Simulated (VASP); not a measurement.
# Li (I4/mmm) in VASP: further runs

Runs on Li. Level: PBEsol. Tasks: single point.

All numbers are computed with VASP 6.6.1; they aren't measurements. Logs are shortened: lines on timing, memory, paths and dates and some standing lists are left out, and cuts for length are marked.

## Step 1: The cell of the first run

Symmetry: I4/mmm, No. 139, tetragonal system. Conventional cell: a = 3.497 Å, b = 3.497 Å, c = 3.317 Å, α = 90.00°, β = 90.00°, γ = 90.00°. Li (site symmetry 4/mmm) has 14 Li at 2.98 to 3.50 Å within 3.9 Å.

## Step 2: Single point, PBEsol

The input, INCAR:

```
SYSTEM = Li
PREC = Accurate ; ENCUT = 520
EDIFF = 1E-7 ; ISMEAR = 0
SIGMA = 0.1 ; LREAL = .False.
LASPH = .True. ; NELM = 60
ALGO = Fast ; ISIF = 2
LWAVE = .False. ; LCHARG = .False.
GGA = PS ; NBANDS = 8
```

The input, KPOINTS:

```
regular mesh
0
Gamma
  16 16 16
  0 0 0
```

The input, POSCAR:

```
Li
1.0
   -1.7483560486      1.7483560486      1.6583071010
    1.7483560486     -1.7483560486      1.6583071010
    1.7483560486      1.7483560486     -1.6583071010
Li
1
Direct
    0.0000000000      0.0000000000      0.0000000000
```

Potentials or basis: VASP PAW PBE potentials, release 64 (Li_sv).

Command:

```console
$ cat potpaw_PBE.64/Li_sv/POTCAR > POTCAR
$ mpirun -np 1 vasp_std > vasp.out
```

OUTCAR:

```text
SYSTEM = Li
   PREC = Accurate
   ENCUT = 520
   EDIFF = 1E-7
   ISMEAR = 0
   LREAL = .False.
   LASPH = .True.
   NELM = 60
   ISIF = 2
   GGA = PS

 ion  position               nearest neighbor table
   1  0.000  0.000  0.000-

  LATTYP: Found a body centered tetragonal cell.
 ALAT       =     3.4967120972
 C/A-ratio  =     0.9484950747

  Lattice vectors:

 A1 = (  -1.7483560486,   1.7483560486,   1.6583071010)
 A2 = (   1.7483560486,  -1.7483560486,   1.6583071010)
 A3 = (   1.7483560486,   1.7483560486,  -1.6583071010)

Analysis of symmetry for initial positions (statically):
=====================================================================
 Subroutine PRICEL returns:
 Original cell was already a primitive cell.

 Routine SETGRP: Setting up the symmetry group for a
 body centered tetragonal supercell.

 Subroutine GETGRP returns: Found 16 space group operations
 (whereof 16 operations were pure point group operations)
 out of a pool of 16 trial point group operations.

The static configuration has the point symmetry D_4h.

Analysis of symmetry for dynamics (positions and initial velocities):
=====================================================================
 Subroutine PRICEL returns:
 Original cell was already a primitive cell.

 Routine SETGRP: Setting up the symmetry group for a
 body centered tetragonal supercell.

 Subroutine GETGRP returns: Found 16 space group operations
 (whereof 16 operations were pure point group operations)
 out of a pool of 16 trial point group operations.

The dynamic configuration has the point symmetry D_4h.

 Subroutine INISYM returns: Found 16 space group operations
 (whereof 16 operations are pure point group operations),
 and found     1 'primitive' translations

----------------------------------------------------------------------------------------

                                     Primitive cell

  volume of cell :      20.2761

  direct lattice vectors                    reciprocal lattice vectors
    -1.748356049  1.748356049  1.658307101     0.000000000  0.285982938  0.301512307
     1.748356049 -1.748356049  1.658307101     0.285982938  0.000000000  0.301512307
     1.748356049  1.748356049 -1.658307101     0.285982938  0.285982938  0.000000000

  length of vectors
     2.977159752  2.977159752  2.977159752     0.415566977  0.415566977  0.404440950

[... 75 lines left out ...]
   LASPH  =      T    aspherical Exc in radial PAW
   ENCUT  =  520.0 eV  38.22 Ry    6.18 a.u.   5.54  5.54  5.54*2*pi/ulx,y,z
   NELM   =     60;   NELMIN=  2; NELMDL= -5     # of ELM steps
   EDIFF  = 0.1E-06   stopping-criterion for ELM
   LREAL  =      F    real-space projection
   EDIFFG = 0.1E-05   stopping-criterion for IOM
   NSW    =      0    number of steps for IOM
   IBRION =     -1    ionic relax: 0-MD 1-quasi-New 2-CG
   NFREE  =      0    steps in history (QN), initial steepest desc. (CG)
   ISIF   =      2    stress and relaxation
   ISYM   =      2    0-nonsym 1-usesym 2-fastsym
   POTIM  = 0.5000    time-step for ionic-motion
   TEBEG  =    0.0;   TEEND  =   0.0 temperature during run
   PSTRESS=    0.0 pullay stress
   NELECT =       3.0000    total number of electrons
   NUPDOWN=      -1.0000    fix difference up-down
   EMIN   =  10.00;   EMAX   =-10.00  energy-range for DOS
   EFERMI =   0.00;   METHOD = LEGACY
   ISMEAR =     0;   SIGMA  =   0.10  broadening in eV -4-tet -1-fermi 0-gaus
   EFERMI_NEDOS =   21; number of points for ismear=-14 and -15
   IALGO  =     68    algorithm
   IMIX   =      4    mixing-type and parameters
     AMIX     =   0.40;   BMIX     =  1.00
     AMIX_MAG =   1.60;   BMIX_MAG =  1.00
  volume/ion in A,a.u.               =      20.28       136.83
  Fermi-wavevector in a.u.,A,eV,Ry     =   0.865872  1.636261 10.200754  0.749734
  Thomas-Fermi vector in A             =   1.984178
   LORBIT       =      0    0 simple, 1 ext, 2 COOP (PROOUT), +10 PAW based schemes
   GGA     = PS    functional components
   LHFCALC =     F    Hartree Fock is set to
   AEXX    =    0.0000 exact exchange contribution
   IVDW    =     0    specifies the selected vdW correction
   LEPSILON=     F    determine dielectric tensor
   LRPA    =     F    only Hartree local field effects (RPA)
 non-spin polarized calculation
 RMM-DIIS sequential band-by-band and
 Gauss-broadening in eV      SIGMA  =   0.10
  energy-cutoff  :      520.00
  volume of cell :       20.28
 maximum number of plane-waves:       563
 NGX is ok and might be reduce to    24
   NGX = 11   NGY = 11   NGZ = 11

 number of electron       3.0000001 magnetization

 Free energy of the ion-electron system (eV)
  ---------------------------------------------------
  ext. energy  EPLUGINS =         0.00000000
  ---------------------------------------------------
  free energy    TOTEN  =        -1.96711534 eV

  energy without entropy =       -1.96486935  energy(sigma->0) =       -1.96599234

 E-fermi :   0.6172     XC(G=0):  -7.0169

 val. band max:        0.6104983425   @ k =  -0.1875   0.4375   0.1250
 cond. band min:       0.6175990694   @ k =  -0.1875  -0.3750   0.1875
 fundamental gap:      0.0071007269
 Fermi energy:         0.6172392713

 k-point     1 :       0.0000    0.0000    0.0000
  band No.  band energies     occupation
      1     -45.2893      2.00000
      2      -2.9285      2.00000
      3      15.0978      0.00000
      4      15.0978      0.00000
      5      15.4803      0.00000
      6      19.1419      0.00000
      7      20.4134      0.00000
      8      20.4478      0.00000
[... 243 lines left out ...]
 k-point    24 :      -0.0625    0.0625    0.0000
  band No.  band energies     occupation
      1     -45.2885      2.00000
      2      -2.8571      2.00000
      3      14.4079      0.00000
      4      15.0421      0.00000
      5      15.1434      0.00000
      6      18.7749      0.00000
      7      19.5509      0.00000
      8      19.8770      0.00000

 [... further k-points ...]
[... 5 lines left out ...]
  --------------------------------------------------------------------------------------
  -------------------------------------------------------------------------------------
  Total       -0.0194500     -0.0194500     -0.0051122      0.0000000     -0.0000000      0.0000000
  in kB       -1.5368973     -1.5368973     -0.4039533      0.0000000     -0.0000000      0.0000000
  external PRESSURE =      -1.1592493 kB  Pullay stress =       0.0000000 kB

 VOLUME and BASIS-vectors are now :
 -----------------------------------------------------------------------------
  energy-cutoff  :      520.00
  volume of cell :       20.28
      direct lattice vectors                 reciprocal lattice vectors
    -1.748356049  1.748356049  1.658307101     0.000000000  0.285982938  0.301512307
     1.748356049 -1.748356049  1.658307101     0.285982938  0.000000000  0.301512307
     1.748356049  1.748356049 -1.658307101     0.285982938  0.285982938  0.000000000

 POSITION                                       TOTAL-FORCE (eV/Angst)
 -----------------------------------------------------------------------------------
      0.00000      0.00000      0.00000        -0.000000      0.000000      0.000000
 -----------------------------------------------------------------------------------
    total drift:                                0.000000      0.000000      0.000000

  FREE ENERGIE OF THE ION-ELECTRON SYSTEM (eV)
  ---------------------------------------------------
  free  energy   TOTEN  =        -1.9671153401 eV

  energy  without entropy=       -1.9648693467  energy(sigma->0) =       -1.96599234
```

OSZICAR:

```text
N       E                     dE             d eps       ncg     rms          rms(c)
DAV:   1    -0.228902825106E+00   -0.22890E+00   -0.70564E+02  5632   0.260E+02
DAV:   2    -0.194472919026E+01   -0.17158E+01   -0.16751E+01  7968   0.339E+01
DAV:   3    -0.196918970614E+01   -0.24461E-01   -0.24450E-01  6336   0.317E+00
DAV:   4    -0.196947265212E+01   -0.28295E-03   -0.28294E-03  8416   0.300E-01
DAV:   5    -0.196947345157E+01   -0.79945E-06   -0.79935E-06  6584   0.119E-02    0.338E-01
RMM:   6    -0.196779854409E+01    0.16749E-02   -0.30068E-04  7544   0.984E-02    0.199E-01
RMM:   7    -0.196706475140E+01    0.73379E-03   -0.13611E-03  8764   0.205E-01    0.282E-02
RMM:   8    -0.196709855717E+01   -0.33806E-04   -0.18423E-04  8857   0.821E-02    0.531E-03
RMM:   9    -0.196711026255E+01   -0.11705E-04   -0.77632E-05  9001   0.543E-02    0.589E-03
RMM:  10    -0.196711445846E+01   -0.41959E-05   -0.29421E-05  9202   0.360E-02    0.147E-02
RMM:  11    -0.196711523584E+01   -0.77738E-06   -0.99712E-06  8881   0.226E-02    0.113E-02
RMM:  12    -0.196711522278E+01    0.13058E-07   -0.30216E-06  8557   0.129E-02    0.569E-03
RMM:  13    -0.196711524584E+01   -0.23054E-07   -0.11475E-06  7426   0.755E-03    0.437E-03
RMM:  14    -0.196711534010E+01   -0.94268E-07   -0.28884E-07  6606   0.420E-03
   1 F= -.19671153E+01 E0= -.19659923E+01  d E =-.224599E-02
```

It took 19 s on 1 thread of Intel Xeon 6975P-C (Granite Rapids), shared host; peak memory 0.16 GiB.

What came out:

```
Free energy            : -1.9671 eV
Band gap on the k mesh : zero (an odd number of electrons rules out a gap without spin polarisation)
```

Caveat: the cutoff is under 1.25 times the usual one of these potentials, so pressure, stress and relaxed cells hold a basis-set (Pulay) error; the PAW data sets were made with another functional, which shifts forces and pressure a little.

## Step 3: Single point, PBEsol

The input, INCAR:

```
ALGO = Fast
EDIFF = 1E-7
ENCUT = 520
GGA = PS
ISIF = 2
ISMEAR = 0
LASPH = T
LCHARG = F
LREAL = F
LWAVE = F
NBANDS = 8
NELM = 60
PREC = Accurate
SIGMA = 0.1
```

The input, KPOINTS:

```
k-points
0
Gamma
  18 18 18
```

POSCAR is that of step 2.

Potentials or basis: VASP PAW PBE potentials, release 64 (Li_sv).

Command:

```console
$ cat potpaw_PBE.64/Li_sv/POTCAR > POTCAR
$ mpirun -np 1 vasp_std > vasp.out
```

OUTCAR:

```text
EDIFF = 1E-7
   ENCUT = 520
   GGA = PS
   ISIF = 2
   ISMEAR = 0
   LASPH = T
   LREAL = F
   NELM = 60
   PREC = Accurate

 ion  position               nearest neighbor table
   1  0.000  0.000  0.000-

  LATTYP: Found a body centered tetragonal cell.
 ALAT       =     3.4967120972
 C/A-ratio  =     0.9484950747

  Lattice vectors:

 A1 = (  -1.7483560486,   1.7483560486,   1.6583071010)
 A2 = (   1.7483560486,  -1.7483560486,   1.6583071010)
 A3 = (   1.7483560486,   1.7483560486,  -1.6583071010)

Analysis of symmetry for initial positions (statically):
[... 437 lines left out ...]
      3      11.4174      0.00000
      4      12.3923      0.00000
      5      13.6943      0.00000
      6      16.8633      0.00000
      7      17.4992      0.00000
      8      20.3151      0.00000

 [... further k-points ...]
[... 5 lines left out ...]
  --------------------------------------------------------------------------------------
  -------------------------------------------------------------------------------------
  Total       -0.0216998     -0.0216998     -0.0014690      0.0000000      0.0000000      0.0000000
  in kB       -1.7146733     -1.7146733     -0.1160755      0.0000000      0.0000000      0.0000000
  external PRESSURE =      -1.1818074 kB  Pullay stress =       0.0000000 kB

 VOLUME and BASIS-vectors are now :
 -----------------------------------------------------------------------------
  energy-cutoff  :      520.00
  volume of cell :       20.28
      direct lattice vectors                 reciprocal lattice vectors
    -1.748356049  1.748356049  1.658307101     0.000000000  0.285982938  0.301512307
     1.748356049 -1.748356049  1.658307101     0.285982938  0.000000000  0.301512307
     1.748356049  1.748356049 -1.658307101     0.285982938  0.285982938  0.000000000

 POSITION                                       TOTAL-FORCE (eV/Angst)
 -----------------------------------------------------------------------------------
      0.00000      0.00000      0.00000         0.000000      0.000000      0.000000
 -----------------------------------------------------------------------------------
    total drift:                                0.000000      0.000000      0.000000

  FREE ENERGIE OF THE ION-ELECTRON SYSTEM (eV)
  ---------------------------------------------------
  free  energy   TOTEN  =        -1.9670898143 eV

  energy  without entropy=       -1.9648326319  energy(sigma->0) =       -1.96596122
```

OSZICAR:

```text
N       E                     dE             d eps       ncg     rms          rms(c)
DAV:   1    -0.226800128676E+00   -0.22680E+00   -0.70950E+02  7720   0.260E+02
DAV:   2    -0.194555177673E+01   -0.17188E+01   -0.16641E+01 11240   0.336E+01
DAV:   3    -0.196914336051E+01   -0.23592E-01   -0.23516E-01  8464   0.310E+00
DAV:   4    -0.196945104119E+01   -0.30768E-03   -0.30767E-03 11488   0.306E-01
DAV:   5    -0.196945219736E+01   -0.11562E-05   -0.11562E-05  8816   0.134E-02    0.339E-01
RMM:   6    -0.196777436877E+01    0.16778E-02   -0.30046E-04 10367   0.984E-02    0.199E-01
RMM:   7    -0.196703803824E+01    0.73633E-03   -0.13496E-03 12029   0.205E-01    0.280E-02
RMM:   8    -0.196707256092E+01   -0.34523E-04   -0.19041E-04 12247   0.830E-02    0.486E-03
RMM:   9    -0.196708456021E+01   -0.11999E-04   -0.78916E-05 12450   0.547E-02    0.587E-03
RMM:  10    -0.196708881663E+01   -0.42564E-05   -0.30399E-05 12721   0.361E-02    0.144E-02
RMM:  11    -0.196708975972E+01   -0.94310E-06   -0.10500E-05 12331   0.229E-02    0.118E-02
RMM:  12    -0.196708970349E+01    0.56235E-07   -0.29486E-06 11867   0.128E-02    0.603E-03
RMM:  13    -0.196708972180E+01   -0.18310E-07   -0.11289E-06 10328   0.755E-03    0.463E-03
RMM:  14    -0.196708981433E+01   -0.92536E-07   -0.29834E-07  9136   0.422E-03
   1 F= -.19670898E+01 E0= -.19659612E+01  d E =-.225718E-02
```

Run time: 25 s. Hardware: 1 thread of Intel Xeon 6975P-C (Granite Rapids), shared host; peak memory 0.17 GiB.

What came out:

```yaml
Free_energy: -1.9671 eV
Band_gap_on_the_k_mesh: zero (an odd number of electrons rules out a gap without spin polarisation)
```

Caveat: the cutoff is under 1.25 times the usual one of these potentials, so pressure, stress and relaxed cells hold a basis-set (Pulay) error; the PAW data sets were made with another functional, which shifts forces and pressure a little.
